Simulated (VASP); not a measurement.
# Tm2SiO in VASP: notebook

Runs on Tm2SiO. Level: PBE. Tasks: single point.

Everything below comes from runs of VASP 6.6.1. Logs are shortened: lines on timing, memory, paths and dates and some standing lists are left out, and cuts for length are marked.

## (1) The cell of the first run

The structure is tetragonal, space group P4/mmm (No. 123). Conventional cell: a = 3.070 Å, b = 3.070 Å, c = 6.940 Å, α = 90.00°, β = 90.00°, γ = 90.00°. Within 3.5 Å of Tm (site symmetry 4mm) lie 4 O at 2.68 Å and 4 Si at 2.88 Å and 5 Tm at 3.07 to 3.15 Å. Si (site symmetry 4/mmm) has 8 Tm at 2.88 Å and 4 Si at 3.07 Å and 2 O at 3.47 Å within 3.8 Å. O (site symmetry 4/mmm) has 8 Tm at 2.68 Å and 4 O at 3.07 Å and 2 Si at 3.47 Å within 3.5 Å.

The cell was generated, and may not be a known phase.

## (2) Single point, PBE

File INCAR:

```
SYSTEM = Tm2SiO
PREC = Accurate ; ENCUT = 600
EDIFF = 1E-6 ; ISMEAR = 0
SIGMA = 0.15 ; LREAL = .FALSE.
LASPH = .TRUE. ; NELM = 200
ALGO = Normal ; ISIF = 2
LWAVE = .FALSE. ; LCHARG = .FALSE.
GGA = PE ; NBANDS = 22
GGA_COMPAT = .FALSE. ; LMAXMIX = 6
```

File KPOINTS:

```
Automatic mesh
0
G
  4 4 3
  0 0 0
```

File POSCAR:

```
Tm2SiO
1.0
    3.0699975310      0.0000000000      0.0000000000
    0.0000000000      3.0699975310      0.0000000000
    0.0000000000      0.0000000000      6.9398977766
Tm Si O
2 1 1
Direct
    0.5000000000      0.5000000000      0.2268548001
    0.5000000000      0.5000000000      0.7731451999
    0.0000000000      0.0000000000      0.5000000000
    0.0000000000      0.0000000000      0.0000000000
```

Potentials or basis: VASP PAW PBE potentials, release 64 (Tm_3, Si, O), 4f in core.

The run is started by

```sh
cat potpaw_PBE.64/Tm_3/POTCAR potpaw_PBE.64/Si/POTCAR potpaw_PBE.64/O/POTCAR > POTCAR
mpirun -np 1 vasp_std > vasp.out
```

OUTCAR:

```text
SYSTEM = Tm2SiO
   PREC = Accurate
   ENCUT = 600
   EDIFF = 1E-6
   ISMEAR = 0
   LREAL = .FALSE.
   LASPH = .TRUE.
   NELM = 200
   ISIF = 2
   GGA = PE

 ion  position               nearest neighbor table
   1  0.500  0.500  0.227-   4 2.68   4 2.68   4 2.68   4 2.68   3 2.88   3 2.88   3 2.88   3 2.88
                             2 3.15   2 3.79
   2  0.500  0.500  0.773-   4 2.68   4 2.68   4 2.68   4 2.68   3 2.88   3 2.88   3 2.88   3 2.88
                             1 3.15   1 3.79
   3  0.000  0.000  0.500-   1 2.88   2 2.88   1 2.88   2 2.88   1 2.88   2 2.88   1 2.88   2 2.88

   4  0.000  0.000  0.000-   1 2.68   2 2.68   1 2.68   2 2.68   1 2.68   2 2.68   1 2.68   2 2.68

  LATTYP: Found a simple tetragonal cell.
 ALAT       =     3.0699975310
 C/A-ratio  =     2.2605548397

  Lattice vectors:

 A1 = (   3.0699975310,   0.0000000000,   0.0000000000)
 A2 = (   0.0000000000,   3.0699975310,   0.0000000000)
 A3 = (   0.0000000000,   0.0000000000,   6.9398977766)

Analysis of symmetry for initial positions (statically):
=====================================================================
 Subroutine PRICEL returns:
 Original cell was already a primitive cell.

 Routine SETGRP: Setting up the symmetry group for a
 simple tetragonal supercell.

 Subroutine GETGRP returns: Found 16 space group operations
 (whereof 16 operations were pure point group operations)
 out of a pool of 16 trial point group operations.

The static configuration has the point symmetry D_4h.

Analysis of symmetry for dynamics (positions and initial velocities):
=====================================================================
 Subroutine PRICEL returns:
 Original cell was already a primitive cell.

 Routine SETGRP: Setting up the symmetry group for a
 simple tetragonal supercell.

 Subroutine GETGRP returns: Found 16 space group operations
 (whereof 16 operations were pure point group operations)
 out of a pool of 16 trial point group operations.

The dynamic configuration has the point symmetry D_4h.

 Subroutine INISYM returns: Found 16 space group operations
 (whereof 16 operations are pure point group operations),
 and found     1 'primitive' translations

----------------------------------------------------------------------------------------

                                     Primitive cell

  volume of cell :      65.4077

  direct lattice vectors                    reciprocal lattice vectors
     3.069997531  0.000000000  0.000000000     0.325733161  0.000000000  0.000000000
     0.000000000  3.069997531  0.000000000     0.000000000  0.325733161  0.000000000
     0.000000000  0.000000000  6.939897777     0.000000000  0.000000000  0.144094341

  length of vectors
     3.069997531  3.069997531  6.939897777     0.325733161  0.325733161  0.144094341

  position of ions in fractional coordinates (direct lattice)
     0.500000000  0.500000000  0.226854800
     0.500000000  0.500000000  0.773145200
     0.000000000  0.000000000  0.500000000
     0.000000000  0.000000000  0.000000000

  ion indices of the primitive-cell ions
   primitive index   ion index
                 1           1
                 2           2
                 3           3
                 4           4

----------------------------------------------------------------------------------------

 KPOINTS: Automatic mesh

Automatic generation of k-mesh.
 Grid dimensions read from file:
 generate k-points for:    4    4    3

 Generating k-lattice:

  Cartesian coordinates                     Fractional coordinates (reciprocal lattice)
     0.081433290  0.000000000  0.000000000     0.250000000  0.000000000  0.000000000
     0.000000000  0.081433290  0.000000000     0.000000000  0.250000000  0.000000000
     0.000000000  0.000000000  0.048031447     0.000000000  0.000000000  0.333333333

  Length of vectors
     0.081433290  0.081433290  0.048031447

  Shift w.r.t. Gamma in fractional coordinates (k-lattice)
     0.000000000  0.000000000  0.000000000

 Subroutine IBZKPT returns following result:
 ===========================================

 Found     12 irreducible k-points:

 Following reciprocal coordinates:
            Coordinates               Weight
  0.000000  0.000000  0.000000      1.000000
  0.250000  0.000000  0.000000      4.000000
  0.500000  0.000000  0.000000      2.000000
  0.250000  0.250000  0.000000      4.000000
  0.500000  0.250000  0.000000      4.000000
  0.500000  0.500000  0.000000      1.000000
  0.000000  0.000000  0.333333      2.000000
  0.250000  0.000000  0.333333      8.000000
  0.500000  0.000000  0.333333      4.000000
  0.250000  0.250000  0.333333      8.000000
  0.500000  0.250000  0.333333      8.000000
  0.500000  0.500000  0.333333      2.000000
   k-points           NKPTS =     12   k-points in BZ     NKDIM =     12   number of bands    NBANDS=     22
   number of dos      NEDOS =    301   number of ions     NIONS =      4
   total plane-waves  NPLWV =  43904
[... 27 lines left out ...]
   NUPDOWN=      -1.0000    fix difference up-down
   EMIN   =  10.00;   EMAX   =-10.00  energy-range for DOS
   EFERMI =   0.00;   METHOD = LEGACY
   ISMEAR =     0;   SIGMA  =   0.15  broadening in eV -4-tet -1-fermi 0-gaus
   EFERMI_NEDOS =   21; number of points for ismear=-14 and -15
   IALGO  =     38    algorithm
   IMIX   =      4    mixing-type and parameters
     AMIX     =   0.40;   BMIX     =  1.00
     AMIX_MAG =   1.60;   BMIX_MAG =  1.00
  volume/ion in A,a.u.               =      16.35       110.35
  Fermi-wavevector in a.u.,A,eV,Ry     =   1.233818  2.331578 20.712245  1.522307
  Thomas-Fermi vector in A             =   2.368533
   LORBIT       =      0    0 simple, 1 ext, 2 COOP (PROOUT), +10 PAW based schemes
   GGA     = PE    functional components
   LHFCALC =     F    Hartree Fock is set to
   AEXX    =    0.0000 exact exchange contribution
   IVDW    =     0    specifies the selected vdW correction
   LEPSILON=     F    determine dielectric tensor
   LRPA    =     F    only Hartree local field effects (RPA)
 non-spin polarized calculation
 Gauss-broadening in eV      SIGMA  =   0.15
  energy-cutoff  :      600.00
  volume of cell :       65.41
 maximum number of plane-waves:      2224
 NGX is ok and might be reduce to    28
   NGX = 13   NGY = 13   NGZ = 27

 number of electron      27.9999998 magnetization

 Free energy of the ion-electron system (eV)
  ---------------------------------------------------
  ext. energy  EPLUGINS =         0.00000000
  ---------------------------------------------------
  free energy    TOTEN  =       -24.48570171 eV

  energy without entropy =      -24.46652108  energy(sigma->0) =      -24.47611139

 E-fermi :   5.9088     XC(G=0): -11.2914

 val. band max:        5.9065733583   @ k =   0.0000   0.0000   0.3333
 cond. band min:       6.1552945046   @ k =   0.5000   0.0000   0.0000
 fundamental gap:      0.2487211462
 Fermi energy:         5.9088238296

 k-point     1 :       0.0000    0.0000    0.0000
  band No.  band energies     occupation
      1     -20.0142      2.00000
      2     -19.4373      2.00000
      3     -19.1407      2.00000
      4     -19.1407      2.00000
      5     -19.0942      2.00000
      6     -19.0942      2.00000
[... 14 lines left out ...]
     21      11.2223      0.00000
     22      12.7004      0.00000

 k-point     2 :       0.2500    0.0000    0.0000
  band No.  band energies     occupation
      1     -19.9092      2.00000
      2     -19.6937      2.00000
      3     -19.6002      2.00000
      4     -19.3789      2.00000
      5     -19.0921      2.00000
      6     -19.0489      2.00000
[... 14 lines left out ...]
     21      11.1604      0.00000
     22      11.3276      0.00000

 k-point     3 :       0.5000    0.0000    0.0000
  band No.  band energies     occupation
      1     -20.1977      2.00000
      2     -20.0648      2.00000
      3     -19.7938      2.00000
      4     -19.3207      2.00000
      5     -19.0429      2.00000
      6     -19.0031      2.00000
[... 14 lines left out ...]
     21      11.6340      0.00000
     22      11.9782      0.00000
[... 176 lines left out ...]
 k-point    11 :       0.5000    0.2500    0.3333
  band No.  band energies     occupation
      1     -20.0825      2.00000
      2     -19.9999      2.00000
      3     -19.6729      2.00000
      4     -19.5263      2.00000
      5     -19.4817      2.00000
      6     -19.3220      2.00000
[... 14 lines left out ...]
     21      10.8074      0.00000
     22      12.0253      0.00000

 k-point    12 :       0.5000    0.5000    0.3333
  band No.  band energies     occupation
      1     -19.9769      2.00000
      2     -19.9769      2.00000
      3     -19.9197      2.00000
      4     -19.9197      2.00000
      5     -19.6034      2.00000
      6     -19.2670      2.00000
[... 14 lines left out ...]
     21      11.7137      0.00000
     22      13.2856      0.00000

------------------------ aborting loop because EDIFF is reached ----------------------------------------

  FORCE on cell =-STRESS in cart. coord.  units (eV):
  Direction    XX          YY          ZZ          XY          YZ          ZX
  --------------------------------------------------------------------------------------
  -------------------------------------------------------------------------------------
  Total       -0.0978748     -0.0978748      0.3281244      0.0000000      0.0000000      0.0000000
  in kB       -2.3974661     -2.3974661      8.0374807      0.0000000      0.0000000      0.0000000
  external PRESSURE =       1.0808495 kB  Pullay stress =       0.0000000 kB

 VOLUME and BASIS-vectors are now :
 -----------------------------------------------------------------------------
  energy-cutoff  :      600.00
  volume of cell :       65.41
      direct lattice vectors                 reciprocal lattice vectors
     3.069997531  0.000000000  0.000000000     0.325733161  0.000000000  0.000000000
     0.000000000  3.069997531  0.000000000     0.000000000  0.325733161  0.000000000
     0.000000000  0.000000000  6.939897777     0.000000000  0.000000000  0.144094341

 POSITION                                       TOTAL-FORCE (eV/Angst)
 -----------------------------------------------------------------------------------
      1.53500      1.53500      1.57435        -0.000000      0.000000     -0.085097
      1.53500      1.53500      5.36555         0.000000      0.000000      0.085097
      0.00000      0.00000      3.46995        -0.000000     -0.000000      0.000000
      0.00000      0.00000      0.00000        -0.000000     -0.000000      0.000000
 -----------------------------------------------------------------------------------
    total drift:                                0.000000      0.000000      0.000000

  FREE ENERGIE OF THE ION-ELECTRON SYSTEM (eV)
  ---------------------------------------------------
  free  energy   TOTEN  =       -24.4857017096 eV

  energy  without entropy=      -24.4665210792  energy(sigma->0) =      -24.47611139
```

Run time: 23 s. Hardware: 1 thread of AMD EPYC 7R43 (Zen 3), shared host; peak memory 0.17 GiB.

Results:

```yaml
Free_energy: -24.4857 eV
Pressure: 0.1 GPa
Largest_force: 0.085 eV/Å
Band_gap_on_the_k_mesh: zero (bands 14 and 15 overlap by 0.44 eV)
```

Forces on the atoms (eV/Å):
```
Tm   0.000  0.000 -0.085
Tm   0.000  0.000  0.085
Si   0.000  0.000  0.000
O    0.000  0.000  0.000
```

Caveat: the k points lie up to 0.51 Å⁻¹ apart; spin-orbit coupling is left out, which moves the levels of the heavy elements; the 4f electrons are frozen in the core, so they carry no moment and show no levels; the run has no spin polarisation.

## (3) Single point, PBE

This run uses another cell than the first one, of 17.55 Å³/atom.

File INCAR:

```
ALGO = Normal
EDIFF = 1E-6
ENCUT = 600
GGA = PE
GGA_COMPAT = False
ISIF = 2
ISMEAR = 0
LASPH = True
LCHARG = False
LMAXMIX = 6
LREAL = False
LWAVE = False
NBANDS = 22
NELM = 200
PREC = Accurate
SIGMA = 0.15
```

File KPOINTS:

```
k-points
0
Gamma
  4 4 3
```

File POSCAR:

```
Tm2SiO
1.0
    3.3963158446     -3.4042576963      0.0000000000
    3.3963158446      3.4042576963      0.0000000000
    0.0000000000      0.0000000000      3.0357756159
Tm Si O
2 1 1
Direct
    0.0000000000      0.5000000000      0.5195879096
    0.5000000000      0.0000000000      0.4804120904
    0.0000000000      0.0000000000      0.0000000000
    0.5000000000      0.5000000000      0.0000000000
```

Potentials or basis: VASP PAW PBE potentials, release 64 (Tm_3, Si, O), 4f in core.

The run is started by

```sh
cat potpaw_PBE.64/Tm_3/POTCAR potpaw_PBE.64/Si/POTCAR potpaw_PBE.64/O/POTCAR > POTCAR
mpirun -np 1 vasp_std > vasp.out
```

Run time: 25 s. Hardware: 1 thread of AMD EPYC 7R43 (Zen 3), shared host; peak memory 0.17 GiB.

Results (log left out):

* Free energy: -23.9492 eV
* Pressure: 0.7 GPa
* Largest force: 0.028 eV/Å
* Band gap on the k mesh: zero (bands 14 and 15 overlap by 0.28 eV)

Forces in eV/Å, atoms in the order of the input:
```
Tm   0.000  0.000  0.028
Tm   0.000  0.000 -0.028
Si   0.000  0.000  0.000
O    0.000  0.000  0.000
```

Stress tensor (GPa, compression positive):
```
0.80 0.00 0.00
0.00 0.28 0.00
0.00 0.00 1.04
```

Levels at points of the mesh, in eV from the Fermi level:
| k point | band 11 | band 12 | band 13 | band 14 | band 15 | band 16 | band 17 | band 18 |
| --- | --- | --- | --- | --- | --- | --- | --- | --- |
| (0.00, 0.00, 0.00) | -1.66 | -1.04 | -1.02 | -0.87 | -0.18 | -0.17 | 0.90 | 4.05 |
| (0.50, 0.00, 0.00) | -3.40 | -1.78 | -1.76 | -0.15 | 0.51 | 1.94 | 2.54 | 2.77 |
| (0.50, 0.50, 0.00) | -2.11 | -2.08 | -1.93 | 0.10 | 0.10 | 1.79 | 3.55 | 4.06 |

Caveat: the k points lie up to 0.69 Å⁻¹ apart; spin-orbit coupling is left out, which moves the levels of the heavy elements; the 4f electrons are frozen in the core, so they carry no moment and show no levels; the run has no spin polarisation. Spin polarisation is off, so any magnetic state and its effect on volume and gap are missing.

## (4) Single point, PBE

This run uses another cell than the first one, of 27.03 Å³/atom.

File INCAR:

```
SYSTEM = Tm2SiO
PREC     = Accurate       ! precision mode
ENCUT    = 600            ! plane-wave cutoff, eV
EDIFF    = 1E-6           ! SCF threshold, eV
ISMEAR   = 0              ! smearing method
SIGMA    = 0.15           ! smearing width, eV
LREAL    = .False.        ! projectors in reciprocal space
LASPH    = .True.         ! aspherical terms in the spheres
NELM     = 200            ! most SCF steps
ALGO     = Normal         ! electronic algorithm
ISIF     = 2              ! what is computed and relaxed
LWAVE    = .False.        ! write WAVECAR
LCHARG   = .False.        ! write CHGCAR
GGA      = PE             ! functional
NBANDS   = 22             ! bands
GGA_COMPAT= .False.      
LMAXMIX  = 6              ! l up to which the mixer works
```

File KPOINTS:

```
Automatic mesh
0
Gamma
  4 4 3
  0 0 0
```

File POSCAR:

```
Tm2SiO
1.0
    5.4532766258      0.0000000000      0.0000000000
    0.0000000000      5.4532766258      0.0000000000
    0.0000000000      0.0000000000      3.6357054319
Tm Si O
2 1 1
Direct
    0.0000000000      0.5000000000      0.0000000000
    0.5000000000      0.0000000000      0.0000000000
    0.0000000000      0.0000000000      0.0000000000
    0.0000000000      0.0000000000      0.5000000000
```

The run is started by

```sh
cat potpaw_PBE.64/Tm_3/POTCAR potpaw_PBE.64/Si/POTCAR potpaw_PBE.64/O/POTCAR > POTCAR
mpirun -np 1 vasp_std > vasp.out
```

It took 37 s on 1 thread of AMD EPYC 7R43 (Zen 3), shared host; peak memory 0.22 GiB.

The run converged. Its results:

```
Free energy            : -19.6402 eV
Pressure               : 0.7 GPa
Band gap on the k mesh : zero (bands 14 and 15 overlap by 0.88 eV)
```

Stress tensor (GPa, compression positive):
```
1.09 0.00 0.00
0.00 1.09 0.00
0.00 0.00 0.05
```

Levels at points of the mesh, in eV from the Fermi level:
```tsv
k point	band 11	band 12	band 13	band 14	band 15	band 16	band 17	band 18
(0.00, 0.00, 0.00)	-4.92	-2.49	-0.65	-0.30	0.19	1.64	1.64	2.45
(0.50, 0.00, 0.00)	-4.99	-1.56	-1.19	-0.24	0.40	0.72	0.89	1.86
(0.50, 0.50, 0.00)	-4.04	-0.88	-0.88	-0.45	-0.45	-0.41	1.79	1.79
```

Caveat: the k points lie up to 0.58 Å⁻¹ apart, too coarse for converged energies and pressures of a metal; spin-orbit coupling is left out, which moves the levels of the heavy elements; the 4f electrons are frozen in the core, so they carry no moment and show no levels; the run has no spin polarisation.

## (5) Single point, PBE

This run uses another cell than the first one, of 27.32 Å³/atom.

File INCAR:

```
ALGO = Normal ; EDIFF = 1E-6
ENCUT = 600 ; GGA = PE
GGA_COMPAT = F ; ISIF = 2
ISMEAR = 0 ; LASPH = T
LCHARG = F ; LMAXMIX = 6
LREAL = F ; LWAVE = F
NBANDS = 22 ; NELM = 200
PREC = Accurate ; SIGMA = 0.15
```

File KPOINTS:

```
k-points
0
Gamma
  4 4 3
```

File POSCAR:

```
Tm2SiO
1.0
    5.4886739721      0.0000000000      0.0000000000
    0.0000000000      5.4886739721      0.0000000000
    0.0000000000      0.0000000000      3.6269962714
Tm Si O
2 1 1
Direct
    0.5000000000      0.0000000000      0.5000000000
    0.0000000000      0.5000000000      0.5000000000
    0.0000000000      0.0000000000      0.5000000000
    0.0000000000      0.0000000000      0.0000000000
```

The run is started by

```sh
cat potpaw_PBE.64/Tm_3/POTCAR potpaw_PBE.64/Si/POTCAR potpaw_PBE.64/O/POTCAR > POTCAR
mpirun -np 1 vasp_std > vasp.out
```

Run time: 37 s. Hardware: 1 thread of AMD EPYC 7R43 (Zen 3), shared host; peak memory 0.22 GiB.

Results (log left out):

```yaml
Free_energy: -19.6464 eV
Pressure: 0.2 GPa
Band_gap_on_the_k_mesh: zero (bands 14 and 15 overlap by 0.84 eV)
```

Stress tensor (GPa, compression positive):
```
0.30 0.00 0.00
0.00 0.30 0.00
0.00 0.00 0.14
```

Levels at points of the mesh, in eV from the Fermi level:
```csv
k point,band 12,band 13,band 14,band 15,band 16,band 17
"(0.00, 0.00, 0.00)",-2.47,-0.71,-0.29,0.17,1.61,1.61
"(0.50, 0.00, 0.00)",-1.58,-1.22,-0.23,0.39,0.71,0.86
"(0.50, 0.50, 0.00)",-0.92,-0.92,-0.43,-0.43,-0.42,1.76
```

Caveat: the k points lie up to 0.58 Å⁻¹ apart, too coarse for converged energies and pressures of a metal; spin-orbit coupling is left out, which moves the levels of the heavy elements; the 4f electrons are frozen in the core, so they carry no moment and show no levels; the run has no spin polarisation.

## (6) Overview

```csv
cell,gap on the mesh (eV),pressure (GPa),largest force (eV/Å)
"a = 3.070, b = 3.070, c = 6.940 Å, 4 atoms, atomic positions A",none,0.1,0.09
"a = 4.809, b = 4.809, c = 3.036 Å, angles 90.0, 90.0, 90.1°, 4 atoms, atomic positions B",none,0.7,0.03
"a = 5.453, b = 5.453, c = 3.636 Å, 4 atoms, atomic positions C",none,0.7,-
"a = 5.489, b = 5.489, c = 3.627 Å, 4 atoms, atomic positions C",none,0.2,-
```

Alike in all rows: task single point; level PBE; potentials or basis VASP PAW PBE potentials, release 64 (Tm_3, Si, O), 4f in core; no spin polarisation; k mesh 4 × 4 × 3; cutoff (eV) 600; smearing gaussian 0.15 eV.

Caveats: all runs use coarse meshes; spin-orbit coupling is left out, which moves the levels of the heavy elements; the 4f electrons are frozen in the core, so they carry no moment and show no levels; the run has no spin polarisation.

Total energies depend on the potentials used, so only differences within one code and one set of settings carry meaning.

The gap in the log of VASP goes by the Fermi energy; the results here count the filled bands.